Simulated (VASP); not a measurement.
# Ta2CN4 (P-3m1) in VASP: single point with PBE

Aim: the single point of Ta2CN4 with PBE.

Everything below comes from runs of VASP 6.6.1. Logs are shortened: lines on timing, memory, paths and dates and some standing lists are left out, and cuts for length are marked.

## Step 1: The cell of the first run

Symmetry: P-3m1, No. 164, trigonal system. Conventional cell: a = 3.525 Å, b = 3.525 Å, c = 7.693 Å, α = 90.00°, β = 90.00°, γ = 120.00°. Ta (site symmetry 3m) has 7 N at 2.04 to 2.51 Å within 2.7 Å. Within 1.7 Å of C (site symmetry -3m) lie 2 N at 1.23 Å. Within 1.7 Å of N (site symmetry 3m) lie 1 C at 1.23 Å. Within 2.8 Å of N (site symmetry 3m) lie 4 Ta at 2.04 to 2.10 Å and 6 N at 2.63 to 2.79 Å.

## Step 2: Single point, PBE

The input, INCAR:

```
PREC = Accurate
ENCUT = 600
EDIFF = 1E-6
ISMEAR = 0
SIGMA = 0.1
LREAL = False
LASPH = True
NELM = 120
ALGO = Normal
ISIF = 2
LWAVE = False
LCHARG = False
GGA = PE
NBANDS = 32
GGA_COMPAT = False
```

The input, KPOINTS:

```
regular mesh
0
Gamma
  6 6 2
```

The input, POSCAR:

```
Ta2CN4
1.0
    3.5248037631      0.0000000000      0.0000000000
   -1.7624018816      3.0525696022      0.0000000000
    0.0000000000      0.0000000000      7.6934909379
Ta C N
2 1 4
Direct
    0.3333333333      0.6666666667      0.1491557698
    0.6666666667      0.3333333333      0.8508442302
    0.0000000000      0.0000000000      0.5000000000
    0.0000000000      0.0000000000      0.3394826654
    0.0000000000      0.0000000000      0.6605173346
    0.6666666667      0.3333333333      0.1238538460
    0.3333333333      0.6666666667      0.8761461540
```

Potentials or basis: VASP PAW PBE potentials, release 64 (Ta_pv, C, N).

Run with:

```bash
$ cat potpaw_PBE.64/Ta_pv/POTCAR potpaw_PBE.64/C/POTCAR potpaw_PBE.64/N/POTCAR > POTCAR
$ mpirun -np 1 vasp_std > vasp.out
```

OUTCAR:

```text
PREC = Accurate
   ENCUT = 600
   EDIFF = 1E-6
   ISMEAR = 0
   LREAL = False
   LASPH = True
   NELM = 120
   ISIF = 2
   GGA = PE

 ion  position               nearest neighbor table
   1  0.333  0.667  0.149-   6 2.04   6 2.04   6 2.04   7 2.10   4 2.51   4 2.51   4 2.51   2 3.07
                             2 3.07   2 3.07
   2  0.667  0.333  0.851-   7 2.04   7 2.04   7 2.04   6 2.10   5 2.51   5 2.51   5 2.51   1 3.07
                             1 3.07   1 3.07
   3  0.000  0.000  0.500-   4 1.23   5 1.23
   4  0.000  0.000  0.339-   3 1.23   1 2.51   1 2.51   1 2.51
   5  0.000  0.000  0.661-   3 1.23   2 2.51   2 2.51   2 2.51
   6  0.667  0.333  0.124-   1 2.04   1 2.04   1 2.04   2 2.10
   7  0.333  0.667  0.876-   2 2.04   2 2.04   2 2.04   1 2.10

  LATTYP: Found a hexagonal cell.
 ALAT       =     3.5248037631
 C/A-ratio  =     2.1826721301

  Lattice vectors:

 A1 = (   3.5248037631,   0.0000000000,   0.0000000000)
 A2 = (  -1.7624018816,   3.0525696022,   0.0000000000)
 A3 = (   0.0000000000,   0.0000000000,   7.6934909379)

Analysis of symmetry for initial positions (statically):
=====================================================================
 Subroutine PRICEL returns:
 Original cell was already a primitive cell.

 Routine SETGRP: Setting up the symmetry group for a
 hexagonal supercell.

 Subroutine GETGRP returns: Found 12 space group operations
 (whereof 12 operations were pure point group operations)
 out of a pool of 24 trial point group operations.

The static configuration has the point symmetry D_3d.

Analysis of symmetry for dynamics (positions and initial velocities):
=====================================================================
 Subroutine PRICEL returns:
 Original cell was already a primitive cell.

 Routine SETGRP: Setting up the symmetry group for a
 hexagonal supercell.

 Subroutine GETGRP returns: Found 12 space group operations
 (whereof 12 operations were pure point group operations)
 out of a pool of 24 trial point group operations.

The dynamic configuration has the point symmetry D_3d.

 Subroutine INISYM returns: Found 12 space group operations
 (whereof 12 operations are pure point group operations),
 and found     1 'primitive' translations

----------------------------------------------------------------------------------------

                                     Primitive cell

  volume of cell :      82.7797

  direct lattice vectors                    reciprocal lattice vectors
     3.524803763  0.000000000  0.000000000     0.283703737  0.163796429  0.000000000
    -1.762401882  3.052569602  0.000000000     0.000000000  0.327592858  0.000000000
     0.000000000  0.000000000  7.693490938     0.000000000  0.000000000  0.129980006

  length of vectors
     3.524803763  3.524803763  7.693490938     0.327592858  0.327592858  0.129980006

  position of ions in fractional coordinates (direct lattice)
     0.333333333  0.666666667  0.149155770
     0.666666667  0.333333333  0.850844230
     0.000000000  0.000000000  0.500000000
     0.000000000  0.000000000  0.339482665
     0.000000000  0.000000000  0.660517335
     0.666666667  0.333333333  0.123853846
     0.333333333  0.666666667  0.876146154

  ion indices of the primitive-cell ions
   primitive index   ion index
                 1           1
                 2           2
                 3           3
                 4           4
                 5           5
                 6           6
                 7           7

----------------------------------------------------------------------------------------

 KPOINTS: regular mesh

Automatic generation of k-mesh.
 Grid dimensions read from file:
 generate k-points for:    6    6    2

 Generating k-lattice:

  Cartesian coordinates                     Fractional coordinates (reciprocal lattice)
     0.047283956  0.027299405  0.000000000     0.166666667  0.000000000  0.000000000
     0.000000000  0.054598810  0.000000000     0.000000000  0.166666667  0.000000000
     0.000000000  0.000000000  0.064990003     0.000000000  0.000000000  0.500000000

  Length of vectors
     0.054598810  0.054598810  0.064990003

  Shift w.r.t. Gamma in fractional coordinates (k-lattice)
     0.000000000  0.000000000  0.000000000

 Subroutine IBZKPT returns following result:
 ===========================================

 Found     14 irreducible k-points:

 Following reciprocal coordinates:
            Coordinates               Weight
  0.000000  0.000000  0.000000      1.000000
  0.166667 -0.000000  0.000000      6.000000
  0.333333  0.000000  0.000000      6.000000
  0.500000  0.000000  0.000000      3.000000
  0.166667  0.166667  0.000000      6.000000
  0.333333  0.166667  0.000000     12.000000
  0.333333  0.333333  0.000000      2.000000
  0.000000  0.000000  0.500000      1.000000
  0.166667 -0.000000  0.500000      6.000000
  0.333333  0.000000  0.500000      6.000000
  0.500000  0.000000  0.500000      3.000000
  0.166667  0.166667  0.500000      6.000000
  0.333333  0.166667  0.500000     12.000000
  0.333333  0.333333  0.500000      2.000000
   k-points           NKPTS =     14   k-points in BZ     NKDIM =     14   number of bands    NBANDS=     32
   number of dos      NEDOS =    301   number of ions     NIONS =      7
   total plane-waves  NPLWV =  50176
   dimension x,y,z NGX =    28 NGY =   28 NGZ =   64
   dimension x,y,z NGXF=    56 NGYF=   56 NGZF=  128
   ions per type =               2   1   4
   NGX,Y,Z   is equivalent  to a cutoff of  13.21, 13.21, 13.83 a.u.
   NGXF,Y,Z  is equivalent  to a cutoff of  26.41, 26.41, 27.66 a.u.
 SYSTEM =  unknown system
   PREC   = accura    normal or accurate (medium, high low for compatibility)
   ISTART =      0    job   : 0-new  1-cont  2-samecut
   ICHARG =      2    charge: 1-file 2-atom 10-const
   ISPIN  =      1    spin polarized calculation?
   LNONCOLLINEAR =      F non collinear calculations
   LSORBIT =      F    spin-orbit coupling
   LASPH  =      T    aspherical Exc in radial PAW
   ENCUT  =  600.0 eV  44.10 Ry    6.64 a.u.   7.04  7.04 15.37*2*pi/ulx,y,z
   NELM   =    120;   NELMIN=  2; NELMDL= -5     # of ELM steps
   EDIFF  = 0.1E-05   stopping-criterion for ELM
   LREAL  =      F    real-space projection
[... 7 lines left out ...]
   TEBEG  =    0.0;   TEEND  =   0.0 temperature during run
   PSTRESS=    0.0 pullay stress
   NELECT =      46.0000    total number of electrons
   NUPDOWN=      -1.0000    fix difference up-down
   EMIN   =  10.00;   EMAX   =-10.00  energy-range for DOS
   EFERMI =   0.00;   METHOD = LEGACY
   ISMEAR =     0;   SIGMA  =   0.10  broadening in eV -4-tet -1-fermi 0-gaus
   EFERMI_NEDOS =   21; number of points for ismear=-14 and -15
   IALGO  =     38    algorithm
   IMIX   =      4    mixing-type and parameters
     AMIX     =   0.40;   BMIX     =  1.00
     AMIX_MAG =   1.60;   BMIX_MAG =  1.00
  volume/ion in A,a.u.               =      11.83        79.80
  Fermi-wavevector in a.u.,A,eV,Ry     =   1.345921  2.543421 24.646986  1.811502
  Thomas-Fermi vector in A             =   2.473795
   LORBIT       =      0    0 simple, 1 ext, 2 COOP (PROOUT), +10 PAW based schemes
   GGA     = PE    functional components
   LHFCALC =     F    Hartree Fock is set to
   AEXX    =    0.0000 exact exchange contribution
   IVDW    =     0    specifies the selected vdW correction
   LEPSILON=     F    determine dielectric tensor
   LRPA    =     F    only Hartree local field effects (RPA)
 non-spin polarized calculation
 Gauss-broadening in eV      SIGMA  =   0.10
  energy-cutoff  :      600.00
  volume of cell :       82.78
 maximum number of plane-waves:      2792
   NGX = 15   NGY = 15   NGZ = 31

 number of electron      46.0000001 magnetization

 Free energy of the ion-electron system (eV)
  ---------------------------------------------------
  ext. energy  EPLUGINS =         0.00000000
  ---------------------------------------------------
  free energy    TOTEN  =       -69.38999653 eV

  energy without entropy =      -69.37578988  energy(sigma->0) =      -69.38289320

 E-fermi :   6.1611     XC(G=0): -11.1269

 val. band max:        6.1605029713   @ k =   0.0000   0.0000   0.0000
 cond. band min:       6.1630320826   @ k =   0.1667  -0.0000   0.0000
 fundamental gap:      0.0025291113
 Fermi energy:         6.1610951914

 k-point     1 :       0.0000    0.0000    0.0000
  band No.  band energies     occupation
      1     -30.3375      2.00000
      2     -29.9818      2.00000
      3     -29.9818      2.00000
      4     -29.9416      2.00000
      5     -29.8741      2.00000
      6     -29.8741      2.00000
[... 24 lines left out ...]
     31      10.4734      0.00000
     32      12.1242      0.00000

 k-point     2 :       0.1667   -0.0000    0.0000
  band No.  band energies     occupation
      1     -30.3266      2.00000
      2     -30.0873      2.00000
      3     -30.0017      2.00000
      4     -29.9227      2.00000
      5     -29.9054      2.00000
      6     -29.8814      2.00000
[... 24 lines left out ...]
     31      10.1204      0.00000
     32      11.6089      0.00000

 k-point     3 :       0.3333    0.0000    0.0000
  band No.  band energies     occupation
      1     -30.3182      2.00000
      2     -30.2302      2.00000
      3     -30.0396      2.00000
      4     -29.9832      2.00000
      5     -29.9190      2.00000
      6     -29.8977      2.00000
[... 24 lines left out ...]
     31       9.7782      0.00000
     32      10.7164      0.00000

 k-point     4 :       0.5000    0.0000    0.0000
  band No.  band energies     occupation
      1     -30.3179      2.00000
      2     -30.3035      2.00000
      3     -30.0578      2.00000
      4     -29.9827      2.00000
      5     -29.9484      2.00000
      6     -29.9065      2.00000
[... 304 lines left out ...]
     31      10.4124      0.00000
     32      10.7596      0.00000

 k-point    13 :       0.3333    0.1667    0.5000
  band No.  band energies     occupation
      1     -30.3119      2.00000
      2     -30.2725      2.00000
      3     -30.1005      2.00000
      4     -29.9730      2.00000
      5     -29.9376      2.00000
      6     -29.9231      2.00000
[... 24 lines left out ...]
     31       9.7882      0.00000
     32      10.1024      0.00000

 k-point    14 :       0.3333    0.3333    0.5000
  band No.  band energies     occupation
      1     -30.2873      2.00000
      2     -30.2873      2.00000
      3     -30.1506      2.00000
      4     -29.9739      2.00000
      5     -29.9429      2.00000
      6     -29.9429      2.00000
[... 24 lines left out ...]
     31       9.9939      0.00000
     32       9.9939      0.00000

------------------------ aborting loop because EDIFF is reached ----------------------------------------

  FORCE on cell =-STRESS in cart. coord.  units (eV):
  Direction    XX          YY          ZZ          XY          YZ          ZX
  --------------------------------------------------------------------------------------
  -------------------------------------------------------------------------------------
  Total        0.1813114      0.1813114      0.2929893     -0.0000000      0.0000000      0.0000000
  in kB        3.5092287      3.5092287      5.6707224     -0.0000000      0.0000000      0.0000000
  external PRESSURE =       4.2297266 kB  Pullay stress =       0.0000000 kB

 VOLUME and BASIS-vectors are now :
 -----------------------------------------------------------------------------
  energy-cutoff  :      600.00
  volume of cell :       82.78
      direct lattice vectors                 reciprocal lattice vectors
     3.524803763  0.000000000  0.000000000     0.283703737  0.163796429  0.000000000
    -1.762401882  3.052569602  0.000000000     0.000000000  0.327592858  0.000000000
     0.000000000  0.000000000  7.693490938     0.000000000  0.000000000  0.129980006

 POSITION                                       TOTAL-FORCE (eV/Angst)
 -----------------------------------------------------------------------------------
     -0.00000      2.03505      1.14753         0.000000      0.000000      0.254941
      1.76240      1.01752      6.54596         0.000000      0.000000     -0.254941
      0.00000      0.00000      3.84675        -0.000000      0.000000     -0.000000
      0.00000      0.00000      2.61181        -0.000000     -0.000000     -0.167029
      0.00000      0.00000      5.08168        -0.000000      0.000000      0.167029
      1.76240      1.01752      0.95287        -0.000000     -0.000000     -0.075706
     -0.00000      2.03505      6.74062        -0.000000      0.000000      0.075706
 -----------------------------------------------------------------------------------
    total drift:                                0.000000     -0.000000      0.000000

  FREE ENERGIE OF THE ION-ELECTRON SYSTEM (eV)
  ---------------------------------------------------
  free  energy   TOTEN  =       -69.3899965307 eV

  energy  without entropy=      -69.3757898788  energy(sigma->0) =      -69.38289320
```

Run time: 58 s. Hardware: 1 thread of Intel Xeon (Emerald Rapids), shared host; peak memory 0.23 GiB.

What came out:

| Property | Result |
| --- | --- |
| Free energy | -69.3900 eV |
| Pressure | 0.4 GPa |
| Largest force | 0.255 eV/Å |
| Band gap on the k mesh | zero (bands 23 and 24 overlap by 0.43 eV) |

Forces on the atoms (eV/Å):
```
Ta   0.000  0.000  0.255
Ta   0.000  0.000 -0.255
C    0.000  0.000  0.000
N    0.000  0.000 -0.167
N    0.000  0.000  0.167
N    0.000  0.000 -0.076
N    0.000  0.000  0.076
```

Stress tensor (GPa, compression positive):
```
0.35 0.00 0.00
0.00 0.35 0.00
0.00 0.00 0.57
```

Levels at points of the mesh, in eV from the Fermi level:
```tsv
k point	band 21	band 22	band 23	band 24	band 25	band 26
(0.00, 0.00, 0.00)	-2.89	-2.89	-0.23	-0.23	0.00	1.08
(0.50, 0.00, 0.00)	-3.66	-3.18	-0.50	-0.01	1.38	1.57
(0.00, 0.00, 0.50)	-3.17	-3.17	-0.27	-0.27	0.39	1.62
(0.50, 0.00, 0.50)	-4.28	-4.12	-0.24	0.05	1.04	1.60
```

Caveat: the k points lie up to 0.41 Å⁻¹ apart; spin-orbit coupling is left out, which moves the levels of the heavy elements.
